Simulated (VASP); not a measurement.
# Al3C (P6/mmm) in VASP: a series of runs, part 2 of 2

VASP 6.6.1. Earlier steps stand in the parts before.

### Step 3. Single point, PBE

This run uses another cell than the first one, of 16.22 Å³/atom.

The input, INCAR:

```
ALGO = Normal ; EDIFF = 1E-6
ENCUT = 600 ; GGA = PE
GGA_COMPAT = F ; ISIF = 2
ISMEAR = 0 ; LASPH = T
LCHARG = F ; LREAL = F
LWAVE = F ; NBANDS = 14
NELM = 120 ; PREC = Accurate
SIGMA = 0.1
```

The input, KPOINTS:

```
k-points
0
Gamma
  6 6 6
```

The input, POSCAR:

```
Al3C
1.0
    4.5035729692      0.0000000000      0.0000000000
   -2.2517864846      3.9002085991      0.0000000000
    0.0000000000      0.0000000000      3.6930556104
Al C
3 1
Direct
    0.0000000000      0.0000000000      0.5000000000
    0.3333333333      0.6666666667      0.0000000000
    0.6666666667      0.3333333333      0.0000000000
    0.0000000000      0.0000000000      0.0000000000
```

Potentials or basis: VASP PAW PBE potentials, release 64 (Al, C).

On the command line:

```
> cat potpaw_PBE.64/Al/POTCAR potpaw_PBE.64/C/POTCAR > POTCAR
> mpirun -np 1 vasp_std > vasp.out
```

OUTCAR:

```text
EDIFF = 1E-6
   ENCUT = 600
   GGA = PE
   ISIF = 2
   ISMEAR = 0
   LASPH = T
   LREAL = F
   NELM = 120
   PREC = Accurate

 ion  position               nearest neighbor table
   1  0.000  0.000  0.500-   4 1.85   4 1.85   2 3.19   2 3.19   3 3.19   3 3.19   2 3.19   2 3.19
                             3 3.19   3 3.19   3 3.19   3 3.19   2 3.19   2 3.19
   2  0.333  0.667  0.000-   3 2.60   3 2.60   4 2.60   4 2.60   4 2.60   3 2.60   1 3.19   1 3.19
                             1 3.19   1 3.19   1 3.19   1 3.19
[... 608 lines left out ...]
 [... further k-points ...]
[... 5 lines left out ...]
  --------------------------------------------------------------------------------------
  -------------------------------------------------------------------------------------
  Total       -0.0628122     -0.0628122      0.0138076      0.0000000      0.0000000      0.0000000
  in kB       -1.5513989     -1.5513989      0.3410352      0.0000000      0.0000000      0.0000000
  external PRESSURE =      -0.9205875 kB  Pullay stress =       0.0000000 kB

 VOLUME and BASIS-vectors are now :
 -----------------------------------------------------------------------------
  energy-cutoff  :      600.00
  volume of cell :       64.87
      direct lattice vectors                 reciprocal lattice vectors
     4.503572969  0.000000000  0.000000000     0.222045919  0.128198271  0.000000000
    -2.251786485  3.900208599  0.000000000     0.000000000  0.256396543  0.000000000
     0.000000000  0.000000000  3.693055610     0.000000000  0.000000000  0.270778484

 POSITION                                       TOTAL-FORCE (eV/Angst)
 -----------------------------------------------------------------------------------
      0.00000      0.00000      1.84653         0.000000      0.000000      0.000000
     -0.00000      2.60014      0.00000        -0.000000      0.000000     -0.000000
      2.25179      1.30007      0.00000         0.000000     -0.000000      0.000000
      0.00000      0.00000      0.00000         0.000000      0.000000      0.000000
 -----------------------------------------------------------------------------------
    total drift:                                0.000000     -0.000000     -0.000000

  FREE ENERGIE OF THE ION-ELECTRON SYSTEM (eV)
  ---------------------------------------------------
  free  energy   TOTEN  =       -16.9976574801 eV

  energy  without entropy=      -16.9952587546  energy(sigma->0) =      -16.99645812
```

Run time: 23 s. Hardware: 1 thread of Intel Xeon 8481C, shared host; peak memory 0.19 GiB.

What came out:

- Free energy: -16.9977 eV
- Pressure: -0.1 GPa
- Band gap on the k mesh: zero (an odd number of electrons rules out a gap without spin polarisation)

Stress tensor (GPa, compression positive):
```
-0.16  0.00  0.00
 0.00 -0.16  0.00
 0.00  0.00  0.03
```

Levels at points of the mesh, in eV from the Fermi level:
```
           k point  band 3  band 4  band 5  band 6  band 7  band 8  band 9  band 10
(0.00, 0.00, 0.00)   -4.44   -4.08   -4.08   -1.06   -1.06    0.53    0.77     3.19
(0.50, 0.00, 0.00)   -5.12   -4.18   -4.16    0.98    1.12    2.40    2.58     4.09
(0.00, 0.00, 0.50)   -3.89   -3.33   -3.33   -1.25    0.08    0.08    1.92     1.92
(0.50, 0.00, 0.50)   -6.91   -4.22   -3.53   -2.60   -0.18    0.45    2.11     3.27
```

### Step 4. Single point, PBE, collinear spin

The input, INCAR:

```
ALGO = Normal
EDIFF = 1E-6
ENCUT = 600
GGA = PE
GGA_COMPAT = False
ISIF = 2
ISMEAR = 0
ISPIN = 2
LASPH = True
LCHARG = False
LORBIT = 11
LREAL = False
LWAVE = False
MAGMOM = 0 0 0 1
NBANDS = 18
NELM = 200
PREC = Accurate
SIGMA = 0.1
```

The input, KPOINTS:

```
k-points
0
Gamma
  6 6 4
```

The input, POSCAR:

```
Al3C
1.0
    3.9217847609      0.0000000000      0.0000000000
   -1.9608923805      3.3963652312      0.0000000000
    0.0000000000      0.0000000000      4.1390368474
Al C
3 1
Direct
    0.0000000000      0.0000000000      0.5000000000
    0.3333333333      0.6666666667      0.0000000000
    0.6666666667      0.3333333333      0.0000000000
    0.0000000000      0.0000000000      0.0000000000
```

On the command line:

```
> cat potpaw_PBE.64/Al/POTCAR potpaw_PBE.64/C/POTCAR > POTCAR
> mpirun -np 1 vasp_std > vasp.out
```

It took 30 s on 1 thread of Intel Xeon 8481C, shared host; peak memory 0.22 GiB.

Results (log left out):

- Free energy: -15.4831 eV
- Pressure: 18.5 GPa
- Net moment: 0.00 μB per cell
- Valence electrons inside the program's atomic spheres: Al 0.70, 0.90 (each value once); C 2.33

Stress tensor (GPa, compression positive):
```
32.19  0.00  0.00
 0.00 32.19  0.00
 0.00  0.00 -8.73
```

Levels at points of the mesh, in eV from the Fermi level:
Spin up:
```csv
k point,band 2,band 3,band 4,band 5,band 6,band 7,band 8,band 9,band 10,band 11
"(0.00, 0.00, 0.00)",-6.00,-4.68,-4.68,-4.59,-1.43,-0.60,-0.60,2.72,3.82,5.79
"(0.50, 0.00, 0.00)",-9.49,-5.92,-5.00,-3.45,-0.52,-0.09,-0.07,3.48,4.21,5.05
"(0.00, 0.00, 0.50)",-8.93,-4.44,-4.44,-2.60,-0.34,-0.08,-0.08,3.06,3.06,4.90
"(0.50, 0.00, 0.50)",-8.90,-7.22,-5.60,-4.27,-2.37,0.47,0.84,3.63,4.38,4.70
```
Spin down:
| k point | band 3 | band 4 | band 5 | band 6 | band 7 | band 8 | band 9 | band 10 |
| --- | --- | --- | --- | --- | --- | --- | --- | --- |
| (0.00, 0.00, 0.00) | -4.67 | -4.67 | -4.59 | -1.43 | -0.60 | -0.60 | 2.72 | 3.82 |
| (0.50, 0.00, 0.00) | -5.92 | -5.00 | -3.45 | -0.52 | -0.09 | -0.07 | 3.48 | 4.21 |
| (0.00, 0.00, 0.50) | -4.44 | -4.44 | -2.60 | -0.34 | -0.08 | -0.08 | 3.06 | 3.06 |
| (0.50, 0.00, 0.50) | -7.22 | -5.60 | -4.27 | -2.37 | 0.47 | 0.84 | 3.63 | 4.38 |

Caveat: the k points lie up to 0.38 Å⁻¹ apart.

### Step 5. Summary

```csv
spin,cell,k mesh,gap on the mesh (eV),pressure (GPa)
off,"a = 3.922, b = 3.922, c = 4.139 Å, angles 90.0, 90.0, 120.0°, 4 atoms",6 × 6 × 4,none,18.5
off,"a = 4.504, b = 4.504, c = 3.693 Å, angles 90.0, 90.0, 120.0°, 4 atoms",6 × 6 × 6,none,-0.1
collinear,"a = 3.922, b = 3.922, c = 4.139 Å, angles 90.0, 90.0, 120.0°, 4 atoms",6 × 6 × 4,none,18.5
```

Alike in all rows: task single point; level PBE; potentials or basis VASP PAW PBE potentials, release 64 (Al, C); cutoff (eV) 600; smearing gaussian 0.1 eV.

Caveats: some runs use coarse meshes.

Total energies depend on the potentials used, so only differences within one code and one set of settings carry meaning.
